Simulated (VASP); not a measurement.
Write the native input for VASP 6.6.1 that does the following.

```
Task                   : single point
Functional             : PBE
Dispersion             : D3(BJ)
Potentials or basis    : VASP PAW PBE potentials, release 64 (Si)
Cutoff                 : 400 eV
k mesh                 : 6 × 6 × 1
Occupations            : gaussian, width 0.05 eV
Spin                   : no spin polarisation
Dipole correction      : yes
Further INCAR settings : ALGO = Normal; EDIFF = 1e-06; NBANDS = 46; NELMDL = -8
```

The structure of Si lies in POSCAR:

```
Si
1.0
    7.6666885204      0.0000000000      0.0000000000
   -3.8333442602      6.6395470215      0.0000000000
    0.0000000000      0.0000000000     20.9083835104
Si
16
Direct
    0.1666666667      0.3333333333      0.1913108203
    0.1666666667      0.8333333333      0.1913108203
    0.6666666667      0.3333333333      0.1913108203
    0.6666666667      0.8333333333      0.1913108203
    0.0000000000      0.0000000000      0.2287349530
    0.0000000000      0.5000000000      0.2287349530
    0.5000000000      0.0000000000      0.2287349530
    0.5000000000      0.5000000000      0.2287349530
    0.0000000000      0.0000000000      0.3468742273
    0.0000000000      0.5000000000      0.3468742273
    0.5000000000      0.0000000000      0.3468742273
    0.5000000000      0.5000000000      0.3468742273
    0.3333333333      0.1666666667      0.3782398341
    0.3333333333      0.6666666667      0.3782398341
    0.8333333333      0.1666666667      0.3782398341
    0.8333333333      0.6666666667      0.3782398341
```

The input as run:

INCAR

```
SYSTEM = Si
  PREC = Accurate
  ENCUT = 400
  EDIFF = 1E-6
  ISMEAR = 0
  SIGMA = 0.05
  LREAL = .FALSE.
  LASPH = .TRUE.
  NELM = 120
  ALGO = Normal
  ISIF = 2
  LWAVE = .FALSE.
  LCHARG = .FALSE.
  LDIPOL = .TRUE.
  IDIPOL = 3
  DIPOL = 0.5 0.5 0.286
  GGA = PE
  IVDW = 12
  NBANDS = 46
  GGA_COMPAT = .FALSE.
  NELMDL = -8
```

KPOINTS

```
regular mesh
0
G
  6 6 1
  0 0 0
```

Potentials or basis: VASP PAW PBE potentials, release 64 (Si).

Run with:

```console
$ cat potpaw_PBE.64/Si/POTCAR > POTCAR
$ mpirun -np 1 vasp_std > vasp.out
```

Results of the run:

| Quantity | Value |
| --- | --- |
| Largest force | 0.583 eV/Å |
| Band gap on the k mesh | zero (bands 32 and 33 overlap by 0.11 eV) |
| Dispersion energy per atom | -0.252 eV |

Run time: 8.5 min on 1 thread of Intel(R) Xeon(R) Processor (Emerald Rapids) (shared host), peak memory 0.76 GiB.
